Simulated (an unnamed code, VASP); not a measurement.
One calculation of CuAu3, two programs

```xyz
4
Lattice="3.9800 0.0000 0.0000 0.0000 3.9800 0.0000 0.0000 0.0000 3.9800" Properties=species:S:1:pos:R:3 pbc="T T T"
Cu    0.0000    0.0000    0.0000
Au    0.0000    1.9900    1.9900
Au    1.9900    0.0000    1.9900
Au    1.9900    1.9900    0.0000
```

Alike in both runs: task relaxation of cell and atoms; functional PBEsol; k mesh 10 × 10 × 10; occupations gaussian, width 0.1 eV; no spin polarisation.

|  | VASP | unnamed code |
| --- | --- | --- |
| version | VASP 6.6.1 | unnamed code |
| potentials or method | VASP PAW PBE potentials, release 64 (Cu, Au) | scalar-relativistic, plane waves, PAW |
| plane-wave cutoff (eV) | 600 | 420 |
| valence electrons in the cell | 44 | 76 |

|  | VASP | unnamed code | unnamed code less VASP |
| --- | --- | --- | --- |
| gap on the k mesh at the Fermi level, each at its own relaxed structure (eV) | none | none | - |
| relaxed volume (Å³/atom) | 15.69 | 15.69 | +0.002 |
| relaxed length of the cell vector where the two differ most in proportion (Å) | 3.974 | 3.974 | +0.0002 |

VASP's potentials were made for PBE, not for PBEsol. A gap of «none» marks a metal or a gap that the smearing closes. VASP's potentials hold 44 valence electrons a cell and the unnamed code's 76, so a difference there can come from the potentials and not from the codes.

Spin-orbit coupling is off throughout.

How long it took:

|  | VASP | unnamed code |
| --- | --- | --- |
| wall time | not given | 42 s |
| run on | 1 core | 1 thread |
| processor | Intel Xeon Platinum 8488C (Sapphire Rapids) | Arm Neoverse V1 |
| launch command | `mpirun -np 1 vasp_std > vasp.out` | `dft run input.yaml --threads 1 --pin off --max-ram 2560MiB --backend cpu --events-out ev --progress --plain --runs-dir out` |

Each run was timed once on a shared host, so it is rough. The unnamed code's time covers its whole relaxation, of 4 steps. The unnamed code was a development build.
